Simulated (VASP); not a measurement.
Set up this calculation in VASP 6.6.1, as the native input.

| Property | Result |
| --- | --- |
| Task | single point |
| Functional | PBE |
| Potentials or basis | VASP PAW PBE potentials, release 64 (V_sv, N) |
| Cutoff | 520 eV |
| k mesh | 16 × 16 × 16 |
| Occupations | gaussian, width 0.15 eV |
| Spin | no spin polarisation |
| Dipole correction | no |
| Further INCAR settings | ALGO = Normal; EDIFF = 1e-06; NBANDS = 32 |

The structure of VN2 lies in POSCAR:

```
VN2
1.0
   -2.2071827141      2.2071827141      2.4842410755
    2.2071827141     -2.2071827141      2.4842410755
    2.2071827141      2.2071827141     -2.4842410755
V N
2 4
Direct
    0.2500000000      0.2500000000      0.0000000000
    0.7500000000      0.7500000000      0.0000000000
    0.1135731475      0.6135731475      0.7271462950
    0.6135731475      0.8864268525      0.5000000000
    0.8864268525      0.3864268525      0.2728537050
    0.3864268525      0.1135731475      0.5000000000
```

This cell differs from its parent crystal: strain +0.025 along x and y, +0.000 along z.

The input as run:

INCAR

```
SYSTEM = VN2
  ALGO = Normal
  EDIFF = 1E-6
  ENCUT = 520
  GGA = PE
  ISIF = 2
  ISMEAR = 0
  LASPH = .True.
  LCHARG = .False.
  LREAL = .False.
  LWAVE = .False.
  NBANDS = 32
  NELM = 60
  PREC = Accurate
  SIGMA = 0.15
```

KPOINTS

```
k-points
0
Gamma
  16 16 16
  0 0 0
```

Potentials or basis: VASP PAW PBE potentials, release 64 (V_sv, N).

Run with:

```bash
$ cat potpaw_PBE.64/V_sv/POTCAR potpaw_PBE.64/N/POTCAR > POTCAR
$ mpirun -np 1 vasp_std > vasp.out
```

Results of the run:

```
Pressure               : -14.7 GPa
Largest force          : 0.374 eV/Å
Band gap on the k mesh : zero (bands 23 and 24 overlap by 0.39 eV)
```

Caveat: the cell differs from its parent crystal (strain +0.025 along x and y, +0.000 along z); the stress differs along the axes, from -20 to -5 GPa; the run has no spin polarisation.

It took 7.6 min on 1 thread of Intel(R) Xeon(R) Platinum 8488C (Sapphire Rapids), on a shared host, peak memory 0.5 GiB.
